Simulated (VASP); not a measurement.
Input of a VASP 6.6.1 run:

INCAR

```
ALGO     = Fast           # electronic algorithm
DIPOL    = 0.5 0.5 0.653
EDIFF    = 1E-6           # SCF threshold, eV
ENCUT    = 520            # plane-wave cutoff, eV
GGA      = PS             # functional
IDIPOL   = 3            
ISIF     = 2              # what is computed and relaxed
ISMEAR   = 0              # smearing method
LASPH    = True           # aspherical terms in the spheres
LCHARG   = False          # write CHGCAR
LDIPOL   = True         
LREAL    = False          # projectors in reciprocal space
LWAVE    = False          # write WAVECAR
NBANDS   = 40             # bands
NELM     = 60             # most SCF steps
PREC     = Accurate       # precision mode
SIGMA    = 0.1            # smearing width, eV
```

File KPOINTS:

```
k-points
0
Gamma
  9 9 1
```

The input POSCAR:

```
TiAl
1.0
    4.0125456545      0.0000000000      0.0000000000
    0.0000000000      4.0125456545      0.0000000000
    0.0000000000      0.0000000000     30.4905551726
Ti Al
4 4
Direct
   -0.2126457287      0.0000000000      0.5570512097
    0.2872576464      0.0000000000      0.6205419453
    0.7872783650      0.0000000000      0.6845082845
    0.2874778933      0.0000000000      0.7474132207
    0.2873581608      0.5000000000      0.5556932211
    0.7872175825      0.5000000000      0.6201656096
    0.2872803800      0.5000000000      0.6859181631
    0.7874918402      0.5000000000      0.7489937508
```

Potentials or basis: VASP PAW PBE potentials, release 64 (Ti_sv, Al).

Command:

```sh
$ cat potpaw_PBE.64/Ti_sv/POTCAR potpaw_PBE.64/Al/POTCAR > POTCAR
$ mpirun -np 1 vasp_std > vasp.out
```

(1) Estimate the band gap on the k mesh.

(2) Estimate the largest force.

## Answers

(1) zero (bands 30 and 31 overlap by 0.60 eV).

(2) 0.276 eV/Å.

Caveat: the PAW data sets were made with another functional, which shifts forces and pressure a little.

Run time: the PBEsol single point behind this (8 atoms in its input) took 20 min of wall time on one MPI rank of AMD EPYC 9R45 (Zen 5). The host was shared with other jobs.
